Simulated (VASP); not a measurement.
# MgS (P1) in VASP: single point with PBE

Aim: the single point of MgS with PBE.

All numbers are computed with VASP 6.6.1; they aren't measurements. Logs are shortened: lines on timing, memory, paths and dates and some standing lists are left out, and cuts for length are marked.

**1. The cell of the first run**

The typed cell holds 4 atoms: a = 3.699 Å, b = 3.701 Å, c = 6.401 Å, α = 73.21°, β = 73.25°, γ = 59.99°.

**2. Single point, PBE**

Contents of INCAR:

```
PREC = Accurate ; ENCUT = 600
EDIFF = 1E-6 ; ISMEAR = 0
SIGMA = 0.1 ; LREAL = F
LASPH = T ; NELM = 120
ALGO = Normal ; ISIF = 2
LWAVE = F ; LCHARG = T
GGA = PE ; LELF = T
LVHAR = T ; NBANDS = 16
GGA_COMPAT = F
```

Contents of KPOINTS:

```
regular mesh
0
Gamma
  6 6 6
```

Contents of POSCAR:

```
MgS
1.0
   -0.0014763225     -2.6162623887     -2.6149561282
   -2.6172170797      0.0000836445     -2.6165912421
    2.6109232012      2.6145033480     -5.2267863396
Mg S
2 2
Direct
    1.0004241043      0.9999806592      0.0001544517
    0.4999942102      0.4997741702      0.5001552132
    0.2501366254      0.2492132110      0.2498169823
    0.7494450601      0.7510319595      0.7498733528
```

Potentials or basis: VASP PAW PBE potentials, release 64 (Mg, S).

Launch:

```console
$ cat potpaw_PBE.64/Mg/POTCAR potpaw_PBE.64/S/POTCAR > POTCAR
$ mpirun -np 1 vasp_std > vasp.out
```

OUTCAR:

```text
PREC = Accurate
   ENCUT = 600
   EDIFF = 1E-6
   ISMEAR = 0
   LREAL = F
   LASPH = T
   NELM = 120
   ISIF = 2
   GGA = PE

 ion  position               nearest neighbor table
   1  0.000  1.000  0.000-   3 2.61   4 2.61   3 2.62   4 2.62   3 2.62   4 2.62
   2  0.500  0.500  0.500-   4 2.61   3 2.61   4 2.61   4 2.62   3 2.62   3 2.62
   3  0.250  0.249  0.250-   1 2.61   2 2.61   1 2.62   1 2.62   2 2.62   2 2.62
   4  0.749  0.751  0.750-   2 2.61   1 2.61   2 2.61   1 2.62   2 2.62   1 2.62

  LATTYP: Found a triclinic cell.
 ALAT       =     6.4097317598
 B/A-ratio  =     0.5773816318
 C/A-ratio  =     1.6324200174
 COS(alpha) =     0.0000479104
 COS(beta)  =     0.4082837394
 COS(gamma) =     0.8661681905

  Lattice vectors:

 A1 = (   5.2329578369,  -2.6164296777,   2.6182263560)
 A2 = (   2.6172170797,  -0.0000836445,   2.6165912421)
 A3 = (   0.0018649110, -10.4633741586,  -0.0014908029)

Analysis of symmetry for initial positions (statically):
=====================================================================
 Subroutine PRICEL returns:
 Original cell was already a primitive cell.

 Routine SETGRP: Setting up the symmetry group for a
 triclinic supercell.

 Subroutine GETGRP returns: Found  1 space group operations
 (whereof  1 operations were pure point group operations)
 out of a pool of  2 trial point group operations.

The static configuration has the point symmetry C_1 .

Analysis of symmetry for dynamics (positions and initial velocities):
=====================================================================
 Subroutine PRICEL returns:
 Original cell was already a primitive cell.

 Routine SETGRP: Setting up the symmetry group for a
 triclinic supercell.

 Subroutine GETGRP returns: Found  1 space group operations
 (whereof  1 operations were pure point group operations)
 out of a pool of  2 trial point group operations.

The dynamic configuration has the point symmetry C_1 .

 Subroutine INISYM returns: Found  1 space group operations
 (whereof  1 operations are pure point group operations),
 and found     1 'primitive' translations

----------------------------------------------------------------------------------------

                                     Primitive cell

  volume of cell :      71.5470

  direct lattice vectors                    reciprocal lattice vectors
    -0.001476322 -2.616262389 -2.614956128     0.095610603 -0.286683728 -0.095642636
    -2.617217080  0.000083644 -2.616591242    -0.286685165  0.095533964 -0.095419833
     2.610923201  2.614503348 -5.226786340     0.095684102  0.095602155 -0.095703932

  length of vectors
     3.699030497  3.700861383  6.400925180     0.316980222  0.316891253  0.165693880

  position of ions in fractional coordinates (direct lattice)
     0.000424104  0.999980659  0.000154452
     0.499994210  0.499774170  0.500155213
     0.250136625  0.249213211  0.249816982
     0.749445060  0.751031959  0.749873353

  ion indices of the primitive-cell ions
   primitive index   ion index
                 1           1
                 2           2
                 3           3
                 4           4

----------------------------------------------------------------------------------------

 KPOINTS: regular mesh

Automatic generation of k-mesh.
 Grid dimensions read from file:
 generate k-points for:    6    6    6

 Generating k-lattice:

  Cartesian coordinates                     Fractional coordinates (reciprocal lattice)
     0.015935101 -0.047780621 -0.015940439     0.166666667  0.000000000 -0.000000000
    -0.047780861  0.015922327 -0.015903305     0.000000000  0.166666667  0.000000000
     0.015947350  0.015933692 -0.015950655     0.000000000  0.000000000  0.166666667

  Length of vectors
     0.052830037  0.052815209  0.027615647

  Shift w.r.t. Gamma in fractional coordinates (k-lattice)
     0.000000000  0.000000000  0.000000000

 Subroutine IBZKPT returns following result:
 ===========================================

 Found    112 irreducible k-points:

 Following reciprocal coordinates:
            Coordinates               Weight
  0.000000  0.000000  0.000000      1.000000
  0.166667  0.000000  0.000000      2.000000
  0.333333  0.000000  0.000000      2.000000
  0.500000 -0.000000  0.000000      1.000000
  0.000000  0.166667 -0.000000      2.000000
  0.166667  0.166667  0.000000      2.000000
[... 16 lines left out ...]
  0.333333  0.000000  0.166667      2.000000
  0.500000  0.000000  0.166667      2.000000
 [... further k-points ...]
   k-points           NKPTS =    112   k-points in BZ     NKDIM =    112   number of bands    NBANDS=     16
   number of dos      NEDOS =    301   number of ions     NIONS =      4
   total plane-waves  NPLWV =  48600
   dimension x,y,z NGX =    30 NGY =   30 NGZ =   54
   dimension x,y,z NGXF=    60 NGYF=   60 NGZF=  108
   ions per type =               2   2
   NGX,Y,Z   is equivalent  to a cutoff of  13.48, 13.48, 14.02 a.u.
   NGXF,Y,Z  is equivalent  to a cutoff of  26.97, 26.95, 28.05 a.u.
 SYSTEM =  unknown system
   PREC   = accura    normal or accurate (medium, high low for compatibility)
   ISTART =      0    job   : 0-new  1-cont  2-samecut
   ICHARG =      2    charge: 1-file 2-atom 10-const
   ISPIN  =      1    spin polarized calculation?
   LNONCOLLINEAR =      F non collinear calculations
   LSORBIT =      F    spin-orbit coupling
   LASPH  =      T    aspherical Exc in radial PAW
   ENCUT  =  600.0 eV  44.10 Ry    6.64 a.u.   7.39  7.39 12.78*2*pi/ulx,y,z
   NELM   =    120;   NELMIN=  2; NELMDL= -5     # of ELM steps
   EDIFF  = 0.1E-05   stopping-criterion for ELM
   LREAL  =      F    real-space projection
   EDIFFG = 0.1E-04   stopping-criterion for IOM
   NSW    =      0    number of steps for IOM
   IBRION =     -1    ionic relax: 0-MD 1-quasi-New 2-CG
   NFREE  =      0    steps in history (QN), initial steepest desc. (CG)
   ISIF   =      2    stress and relaxation
   ISYM   =      2    0-nonsym 1-usesym 2-fastsym
   POTIM  = 0.5000    time-step for ionic-motion
   TEBEG  =    0.0;   TEEND  =   0.0 temperature during run
   PSTRESS=    0.0 pullay stress
   NELECT =      16.0000    total number of electrons
   NUPDOWN=      -1.0000    fix difference up-down
   EMIN   =  10.00;   EMAX   =-10.00  energy-range for DOS
   EFERMI =   0.00;   METHOD = LEGACY
   ISMEAR =     0;   SIGMA  =   0.10  broadening in eV -4-tet -1-fermi 0-gaus
   EFERMI_NEDOS =   21; number of points for ismear=-14 and -15
   IALGO  =     38    algorithm
   IMIX   =      4    mixing-type and parameters
     AMIX     =   0.40;   BMIX     =  1.00
     AMIX_MAG =   1.60;   BMIX_MAG =  1.00
  volume/ion in A,a.u.               =      17.89       120.71
  Fermi-wavevector in a.u.,A,eV,Ry     =   0.993690  1.877802 13.434671  0.987420
  Thomas-Fermi vector in A             =   2.125590
   LORBIT       =      0    0 simple, 1 ext, 2 COOP (PROOUT), +10 PAW based schemes
   GGA     = PE    functional components
   LHFCALC =     F    Hartree Fock is set to
   AEXX    =    0.0000 exact exchange contribution
   IVDW    =     0    specifies the selected vdW correction
   LEPSILON=     F    determine dielectric tensor
   LRPA    =     F    only Hartree local field effects (RPA)
 non-spin polarized calculation
 Gauss-broadening in eV      SIGMA  =   0.10
  energy-cutoff  :      600.00
  volume of cell :       71.55
 maximum number of plane-waves:      2437
 NGX is ok and might be reduce to    30

 number of electron      15.9999998 magnetization

 Free energy of the ion-electron system (eV)
  ---------------------------------------------------
  ext. energy  EPLUGINS =         0.00000000
  ---------------------------------------------------
  free energy    TOTEN  =       -17.00408616 eV

  energy without entropy =      -17.00408616  energy(sigma->0) =      -17.00408616

 E-fermi :   4.0569     XC(G=0):  -9.6237

 val. band max:        3.5948744759   @ k =   0.0000   0.0000   0.0000
 cond. band min:       6.3271057637   @ k =   0.5000   0.5000   0.0000
 fundamental gap:      2.7322312877
 Fermi energy:         4.0569098208

 k-point     1 :       0.0000    0.0000    0.0000
  band No.  band energies     occupation
      1      -8.9909      2.00000
      2      -7.7221      2.00000
      3      -1.1556      2.00000
      4       3.0097      2.00000
      5       3.0133      2.00000
      6       3.5807      2.00000
[... 8 lines left out ...]
     15      11.5657      0.00000
     16      13.5277      0.00000

 k-point     2 :       0.1667    0.0000    0.0000
  band No.  band energies     occupation
      1      -8.7539      2.00000
      2      -7.6147      2.00000
      3      -0.8159      2.00000
      4       1.8705      2.00000
      5       2.2565      2.00000
      6       2.8005      2.00000
[... 8 lines left out ...]
     15      12.1175      0.00000
     16      12.5430      0.00000

 k-point     3 :       0.3333    0.0000    0.0000
  band No.  band energies     occupation
      1      -8.1532      2.00000
      2      -7.4312      2.00000
      3       0.0285      2.00000
      4       0.3389      2.00000
      5       0.4755      2.00000
      6       2.4715      2.00000
[... 8 lines left out ...]
     15      12.4295      0.00000
     16      12.7690      0.00000

 k-point     4 :       0.5000   -0.0000    0.0000
  band No.  band energies     occupation
      1      -7.5660      2.00000
      2      -7.5636      2.00000
      3      -0.3800      2.00000
      4      -0.3762      2.00000
      5       1.4296      2.00000
      6       1.4357      2.00000
[... 8 lines left out ...]
     15      12.5122      0.00000
     16      12.5134      0.00000

 k-point     5 :       0.0000    0.1667   -0.0000
  band No.  band energies     occupation
      1      -8.7541      2.00000
      2      -7.6150      2.00000
      3      -0.8159      2.00000
      4       1.8678      2.00000
      5       2.2512      2.00000
      6       2.8044      2.00000
[... 8 lines left out ...]
     15      12.1245      0.00000
     16      12.5400      0.00000

 k-point     6 :       0.1667    0.1667    0.0000
  band No.  band energies     occupation
      1      -8.7343      2.00000
      2      -7.6467      2.00000
      3      -0.7525      2.00000
      4       1.9741      2.00000
      5       2.0359      2.00000
      6       2.6884      2.00000
[... 8 lines left out ...]
     15      11.8083      0.00000
     16      12.9377      0.00000
[... 267 lines left out ...]
 k-point    21 :       0.0000    0.0000    0.1667
  band No.  band energies     occupation
      1      -8.9244      2.00000
      2      -7.8351      2.00000
      3      -0.8967      2.00000
      4       3.0422      2.00000
      5       3.0460      2.00000
      6       3.0694      2.00000
[... 8 lines left out ...]
     15      11.6841      0.00000
     16      13.4234      0.00000

 k-point    22 :       0.1667    0.0000    0.1667
  band No.  band energies     occupation
      1      -8.7337      2.00000
      2      -7.6472      2.00000
      3      -0.7510      2.00000
      4       1.9803      2.00000
      5       2.0367      2.00000
      6       2.6852      2.00000
[... 8 lines left out ...]
     15      11.7997      0.00000
     16      12.9513      0.00000

 k-point    23 :       0.3333    0.0000    0.1667
  band No.  band energies     occupation
      1      -8.1806      2.00000
      2      -7.3895      2.00000
      3      -0.1432      2.00000
      4       0.1506      2.00000
      5       0.6516      2.00000
      6       2.2676      2.00000
[... 8 lines left out ...]
     15      13.1104      0.00000
     16      13.3343      0.00000

 k-point    24 :       0.5000    0.0000    0.1667
  band No.  band energies     occupation
      1      -7.6486      2.00000
      2      -7.4714      2.00000
      3      -0.7525      2.00000
      4      -0.2487      2.00000
      5       1.3215      2.00000
      6       2.0392      2.00000
[... 8 lines left out ...]
     15      13.5188      0.00000
     16      13.8024      0.00000

 [... further k-points ...]

------------------------ aborting loop because EDIFF is reached ----------------------------------------

  FORCE on cell =-STRESS in cart. coord.  units (eV):
  Direction    XX          YY          ZZ          XY          YZ          ZX
  --------------------------------------------------------------------------------------
  -------------------------------------------------------------------------------------
  Total       -0.1300428     -0.1396174     -0.1185514      0.0026452     -0.0010248     -0.0301669
  in kB       -2.9120955     -3.1265021     -2.6547638      0.0592351     -0.0229498     -0.6755376
  external PRESSURE =      -2.8977871 kB  Pullay stress =       0.0000000 kB

 VOLUME and BASIS-vectors are now :
 -----------------------------------------------------------------------------
  energy-cutoff  :      600.00
  volume of cell :       71.55
      direct lattice vectors                 reciprocal lattice vectors
    -0.001476322 -2.616262389 -2.614956128     0.095610603 -0.286683728 -0.095642636
    -2.617217080  0.000083644 -2.616591242    -0.286685165  0.095533964 -0.095419833
     2.610923201  2.614503348 -5.226786340     0.095684102  0.095602155 -0.095703932

 POSITION                                       TOTAL-FORCE (eV/Angst)
 -----------------------------------------------------------------------------------
     -2.61676     -0.00062     -2.61846        -0.002706      0.002606      0.008124
     -0.00289     -0.00042     -5.22937        -0.004664     -0.001134      0.002489
     -0.00036     -0.00125     -2.61193        -0.003355      0.003166     -0.011398
     -0.00886     -0.00014     -7.84434         0.010725     -0.004638      0.000785
 -----------------------------------------------------------------------------------
    total drift:                               -0.000014     -0.000001      0.000025

  FREE ENERGIE OF THE ION-ELECTRON SYSTEM (eV)
  ---------------------------------------------------
  free  energy   TOTEN  =       -17.0040861566 eV

  energy  without entropy=      -17.0040861566  energy(sigma->0) =      -17.00408616
```

Run time: 2.6 min. Hardware: 1 thread of Intel Xeon 8481C, shared host; peak memory 0.31 GiB.

What came out:

| Quantity | Value |
| --- | --- |
| Free energy | -17.0041 eV |
| Pressure | -0.3 GPa |
| Largest force | 0.012 eV/Å |
| Band gap on the k mesh | 2.73 eV |

Forces in eV/Å, atoms in the order of the input:
```
Mg  -0.003  0.003  0.008
Mg  -0.005 -0.001  0.002
S   -0.003  0.003 -0.011
S    0.011 -0.005  0.001
```

Stress tensor (GPa, compression positive):
```
-0.29  0.01 -0.07
 0.01 -0.31  0.00
-0.07  0.00 -0.27
```

A k mesh can miss the band edges.
